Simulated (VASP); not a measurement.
# Pd (Fm-3m) in VASP: relaxation of cell and atoms with PBE

Aim: the relaxation of cell and atoms of Pd with PBE.

Everything below comes from runs of VASP 6.6.1. Logs are shortened: lines on timing, memory, paths and dates and some standing lists are left out, and cuts for length are marked.

## 1. The cell of the first run

Symmetry: Fm-3m, No. 225, cubic system. Conventional cell: a = 3.948 Å, b = 3.948 Å, c = 3.948 Å, α = 90.00°, β = 90.00°, γ = 90.00°. Pd (site symmetry m-3m) has 12 Pd at 2.79 Å within 3.7 Å.

## 2. Relaxation of cell and atoms, PBE

INCAR

```
SYSTEM = Pd
PREC = Accurate
ENCUT = 500
EDIFF = 1E-7
ISMEAR = 0
SIGMA = 0.1
LREAL = .FALSE.
LASPH = .TRUE.
NELM = 120
ALGO = Normal
ISIF = 3
LWAVE = .FALSE.
LCHARG = .FALSE.
GGA = PE
IBRION = 2
NSW = 100
EDIFFG = -0.002
GGA_COMPAT = .FALSE.
NELMIN = 4
```

KPOINTS

```
Automatic mesh
0
G
  18 18 18
  0 0 0
```

POSCAR

```
Pd
1.0
    0.0000000000      1.9741749772      1.9741749772
    1.9741749772      0.0000000000      1.9741749772
    1.9741749772      1.9741749772      0.0000000000
Pd
1
Direct
    0.0000000000      0.0000000000      0.0000000000
```

Potentials or basis: VASP PAW PBE potentials, release 64 (Pd).

The run is started by

```sh
cat potpaw_PBE.64/Pd/POTCAR > POTCAR
mpirun -np 1 vasp_std > vasp.out
```

OUTCAR:

```text
SYSTEM = Pd
   PREC = Accurate
   ENCUT = 500
   EDIFF = 1E-7
   ISMEAR = 0
   LREAL = .FALSE.
   LASPH = .TRUE.
   NELM = 120
   ISIF = 3
   GGA = PE
   IBRION = 2
   NSW = 100
   EDIFFG = -0.002
   NELMIN = 4

 ion  position               nearest neighbor table
   1  0.000  0.000  0.000-

  LATTYP: Found a face centered cubic cell.
 ALAT       =     3.9483499544

  Lattice vectors:

 A1 = (   0.0000000000,   1.9741749772,   1.9741749772)
 A2 = (   1.9741749772,   0.0000000000,   1.9741749772)
 A3 = (   1.9741749772,   1.9741749772,   0.0000000000)

Analysis of symmetry for initial positions (statically):
=====================================================================
 Subroutine PRICEL returns:
 Original cell was already a primitive cell.

 Routine SETGRP: Setting up the symmetry group for a
 face centered cubic supercell.

 Subroutine GETGRP returns: Found 48 space group operations
 (whereof 48 operations were pure point group operations)
 out of a pool of 48 trial point group operations.

The static configuration has the point symmetry O_h .

Analysis of symmetry for dynamics (positions and initial velocities):
=====================================================================
 Subroutine PRICEL returns:
 Original cell was already a primitive cell.

 Routine SETGRP: Setting up the symmetry group for a
 face centered cubic supercell.

 Subroutine GETGRP returns: Found 48 space group operations
 (whereof 48 operations were pure point group operations)
 out of a pool of 48 trial point group operations.

The dynamic configuration has the point symmetry O_h .

 Subroutine INISYM returns: Found 48 space group operations
 (whereof 48 operations are pure point group operations),
 and found     1 'primitive' translations

----------------------------------------------------------------------------------------

                                     Primitive cell

  volume of cell :      15.3882

  direct lattice vectors                    reciprocal lattice vectors
     0.000000000  1.974174977  1.974174977    -0.253270356  0.253270356  0.253270356
     1.974174977  0.000000000  1.974174977     0.253270356 -0.253270356  0.253270356
     1.974174977  1.974174977  0.000000000     0.253270356  0.253270356 -0.253270356

  length of vectors
     2.791905027  2.791905027  2.791905027     0.438677125  0.438677125  0.438677125

  position of ions in fractional coordinates (direct lattice)
     0.000000000  0.000000000  0.000000000

  ion indices of the primitive-cell ions
   primitive index   ion index
                 1           1

----------------------------------------------------------------------------------------

 KPOINTS: Automatic mesh

Automatic generation of k-mesh.
 Grid dimensions read from file:
 generate k-points for:   18   18   18

 Generating k-lattice:

  Cartesian coordinates                     Fractional coordinates (reciprocal lattice)
    -0.014070575  0.014070575  0.014070575     0.055555556  0.000000000  0.000000000
     0.014070575 -0.014070575  0.014070575     0.000000000  0.055555556  0.000000000
     0.014070575  0.014070575 -0.014070575     0.000000000  0.000000000  0.055555556

  Length of vectors
     0.024370951  0.024370951  0.024370951

  Shift w.r.t. Gamma in fractional coordinates (k-lattice)
     0.000000000  0.000000000  0.000000000

 Subroutine IBZKPT returns following result:
 ===========================================

 Found    195 irreducible k-points:

 Following reciprocal coordinates:
            Coordinates               Weight
  0.000000  0.000000  0.000000      1.000000
  0.055556  0.000000  0.000000      8.000000
  0.111111  0.000000  0.000000      8.000000
  0.166667  0.000000  0.000000      8.000000
  0.222222  0.000000  0.000000      8.000000
  0.277778  0.000000  0.000000      8.000000
[... 16 lines left out ...]
 -0.277778  0.055556  0.000000     24.000000
 -0.222222  0.055556  0.000000     24.000000
 [... further k-points ...]
   k-points           NKPTS =    195   k-points in BZ     NKDIM =    195   number of bands    NBANDS=      9
   number of dos      NEDOS =    301   number of ions     NIONS =      1
   total plane-waves  NPLWV =   8000
   dimension x,y,z NGX =    20 NGY =   20 NGZ =   20
   dimension x,y,z NGXF=    40 NGYF=   40 NGZF=   40
   ions per type =               1
   NGX,Y,Z   is equivalent  to a cutoff of  11.91, 11.91, 11.91 a.u.
   NGXF,Y,Z  is equivalent  to a cutoff of  23.82, 23.82, 23.82 a.u.
 SYSTEM =  Pd
   PREC   = accura    normal or accurate (medium, high low for compatibility)
   ISTART =      0    job   : 0-new  1-cont  2-samecut
   ICHARG =      2    charge: 1-file 2-atom 10-const
   ISPIN  =      1    spin polarized calculation?
   LNONCOLLINEAR =      F non collinear calculations
   LSORBIT =      F    spin-orbit coupling
   LASPH  =      T    aspherical Exc in radial PAW
   ENCUT  =  500.0 eV  36.75 Ry    6.06 a.u.   5.09  5.09  5.09*2*pi/ulx,y,z
   NELM   =    120;   NELMIN=  4; NELMDL= -5     # of ELM steps
   EDIFF  = 0.1E-06   stopping-criterion for ELM
   LREAL  =      F    real-space projection
   EDIFFG = -.2E-02   stopping-criterion for IOM
   NSW    =    100    number of steps for IOM
   IBRION =      2    ionic relax: 0-MD 1-quasi-New 2-CG
   NFREE  =      1    steps in history (QN), initial steepest desc. (CG)
   ISIF   =      3    stress and relaxation
   ISYM   =      2    0-nonsym 1-usesym 2-fastsym
   POTIM  = 0.5000    time-step for ionic-motion
   TEBEG  =    0.0;   TEEND  =   0.0 temperature during run
   PSTRESS=    0.0 pullay stress
   NELECT =      10.0000    total number of electrons
   NUPDOWN=      -1.0000    fix difference up-down
   EMIN   =  10.00;   EMAX   =-10.00  energy-range for DOS
   EFERMI =   0.00;   METHOD = LEGACY
   ISMEAR =     0;   SIGMA  =   0.10  broadening in eV -4-tet -1-fermi 0-gaus
   EFERMI_NEDOS =   21; number of points for ismear=-14 and -15
   IALGO  =     38    algorithm
   IMIX   =      4    mixing-type and parameters
     AMIX     =   0.40;   BMIX     =  1.00
     AMIX_MAG =   1.60;   BMIX_MAG =  1.00
  volume/ion in A,a.u.               =      15.39       103.84
  Fermi-wavevector in a.u.,A,eV,Ry     =   1.418010  2.679650 27.357934  2.010751
  Thomas-Fermi vector in A             =   2.539180
   LORBIT       =      0    0 simple, 1 ext, 2 COOP (PROOUT), +10 PAW based schemes
   GGA     = PE    functional components
   LHFCALC =     F    Hartree Fock is set to
   AEXX    =    0.0000 exact exchange contribution
   IVDW    =     0    specifies the selected vdW correction
   LEPSILON=     F    determine dielectric tensor
   LRPA    =     F    only Hartree local field effects (RPA)
 conjugate gradient relaxation of ions
 non-spin polarized calculation
 Gauss-broadening in eV      SIGMA  =   0.10
  energy-cutoff  :      500.00
  volume of cell :       15.39
 maximum number of plane-waves:       397
   NGX = 11   NGY = 11   NGZ = 11

--------------------------------------- Ionic step        1  -------------------------------------------

 number of electron      10.0000000 magnetization

 number of electron       9.9999995 magnetization

 Free energy of the ion-electron system (eV)
  ---------------------------------------------------
  ext. energy  EPLUGINS =         0.00000000
  ---------------------------------------------------
  free energy    TOTEN  =        -5.22565034 eV

  energy without entropy =       -5.21334838  energy(sigma->0) =       -5.21949936

------------------------ aborting loop because EDIFF is reached ----------------------------------------

  FORCE on cell =-STRESS in cart. coord.  units (eV):
  Direction    XX          YY          ZZ          XY          YZ          ZX
  --------------------------------------------------------------------------------------
  -------------------------------------------------------------------------------------
  Total       -0.0975779     -0.0975779     -0.0975779      0.0000000      0.0000000     -0.0000000
  in kB      -10.1595636    -10.1595636    -10.1595636      0.0000000      0.0000000     -0.0000000
  external PRESSURE =     -10.1595636 kB  Pullay stress =       0.0000000 kB
[... 55 lines left out ...]
  energy  without entropy=       -5.2133646092  energy(sigma->0) =       -5.21940764

--------------------------------------- Ionic step        3  -------------------------------------------

 number of electron       9.9999995 magnetization

 Free energy of the ion-electron system (eV)
  ---------------------------------------------------
  ext. energy  EPLUGINS =         0.00000000
  ---------------------------------------------------
  free energy    TOTEN  =        -5.22595834 eV

  energy without entropy =       -5.21375207  energy(sigma->0) =       -5.21985521

 E-fermi :   9.1796     XC(G=0): -12.9607

 val. band max:        9.1782918345   @ k =  -0.4444   0.3889   0.1111
 cond. band min:       9.1856905245   @ k =  -0.3889   0.3889   0.0556
 fundamental gap:      0.0073986901
 Fermi energy:         9.1796156889

 k-point     1 :       0.0000    0.0000    0.0000
  band No.  band energies     occupation
      1       2.3219      2.00000
      2       6.5052      2.00000
      3       6.5052      2.00000
      4       6.5052      2.00000
      5       8.0232      2.00000
      6       8.0232      2.00000
      7      26.3541      0.00000
      8      30.9264      0.00000
      9      30.9264      0.00000
[... 265 lines left out ...]
 k-point    24 :      -0.2222    0.0556    0.0000
  band No.  band energies     occupation
      1       3.9950      2.00000
      2       6.2996      2.00000
      3       6.8142      2.00000
      4       6.8455      2.00000
      5       7.9147      2.00000
      6       8.4097      2.00000
      7      23.8134      0.00000
      8      27.2960      0.00000
      9      30.9610      0.00000

 [... further k-points ...]

------------------------ aborting loop because EDIFF is reached ----------------------------------------

  FORCE on cell =-STRESS in cart. coord.  units (eV):
  Direction    XX          YY          ZZ          XY          YZ          ZX
  --------------------------------------------------------------------------------------
  -------------------------------------------------------------------------------------
  Total        0.0012248      0.0012248      0.0012248     -0.0000000     -0.0000000      0.0000000
  in kB        0.1283254      0.1283254      0.1283254     -0.0000000     -0.0000000      0.0000000
  external PRESSURE =       0.1283254 kB  Pullay stress =       0.0000000 kB
[... 16 lines left out ...]
  FREE ENERGIE OF THE ION-ELECTRON SYSTEM (eV)
  ---------------------------------------------------
  free  energy   TOTEN  =        -5.2259583436 eV

  energy  without entropy=       -5.2137520734  energy(sigma->0) =       -5.21985521

 reached required accuracy - stopping structural energy minimisation
```

Wall time 37 s (1 thread of Intel Xeon 8481C, shared host); peak memory 0.15 GiB.

What came out:

| Property | Result |
| --- | --- |
| Free energy | -5.2260 eV |
| Relaxed volume | 15.29 Å³/atom |
| Relaxed cell | a = 2.786 Å, b = 2.786 Å, c = 2.786 Å, α = 60.00°, β = 60.00°, γ = 60.00° |
| Space group after relaxing (to 0.1 Å) | Fm-3m (No. 225) |
| Energy gained by relaxing | 0.3 meV/atom |
| Ionic steps | 3 |
| Pressure after relaxing | 0.0 GPa |
| Band gap on the k mesh | zero (bands 5 and 6 overlap by 1.49 eV) |

The path:
| step | energy change (eV) | largest force (eV/Å) | pressure (GPa) | volume (Å³) |
| --- | --- | --- | --- | --- |
| 1 | 0.0000 | 0.0000 | -1.02 | 15.39 |
| 2 | 0.0002 | 0.0000 | 1.37 | 15.17 |
| 3 | -0.0003 | 0.0000 | 0.01 | 15.29 |

Final structure:
```
CELL_PARAMETERS angstrom
0.00000 1.97007 1.97007
1.97007 0.00000 1.97007
1.97007 1.97007 0.00000
ATOMIC_POSITIONS crystal
Pd 0.00000 0.00000 0.00000
```
